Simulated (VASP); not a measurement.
Runs of VASP 6.6.1 on CaF2. The structure is that of space group Fm-3m (No. 225), or close to it. The cells are those of the table. 

```csv
cell,gap on the mesh (eV),pressure (GPa)
"a = 3.916, b = 3.916, c = 3.896 Å, angles 60.2, 60.2, 59.7°, 3 atoms",7.05,(a)
"a = 3.858, b = 3.858, c = 3.896 Å, angles 59.7, 59.7, 60.7°, 3 atoms",7.16,1.9
"a = 3.975, b = 3.975, c = 3.896 Å, angles 60.7, 60.7, 58.7°, 3 atoms",6.80,-2.6
"a = 3.955, b = 3.955, c = 3.896 Å, angles 60.5, 60.5, 59.0°, 3 atoms",6.88,-2.0
"a = 3.936, b = 3.936, c = 3.896 Å, angles 60.3, 60.3, 59.3°, 3 atoms",6.97,-1.3
"a = 3.838, b = 3.838, c = 3.896 Å, angles 59.5, 59.5, 61.0°, 3 atoms",(c),2.8
"a = 3.877, b = 3.877, c = 3.896 Å, angles 59.8, 59.8, 60.3°, 3 atoms",7.14,1.0
"a = 3.965, b = 3.965, c = 3.896 Å, angles 60.6, 60.6, 58.9°, 3 atoms",(b),-2.3
```

Alike in all rows: task single point; level PBE; potentials or basis VASP PAW PBE potentials, release 64 (Ca_sv, F); no spin polarisation; k mesh 8 × 8 × 8; cutoff (eV) 600; smearing gaussian 0.05 eV.

Task: Fill in the values left out.

Result: (a) -0.6; (b) 6.84; (c) 7.17.

A k mesh can miss the band edges.

Run times: 8 timed runs behind this (PBE single point; inputs of 3 atoms) needed 60 to 77 s of wall time each (median 70 s), on one MPI rank of Intel Xeon 8259CL. Launch command: `mpirun -np 1 vasp_std > vasp.out`. The hosts were shared with other jobs.
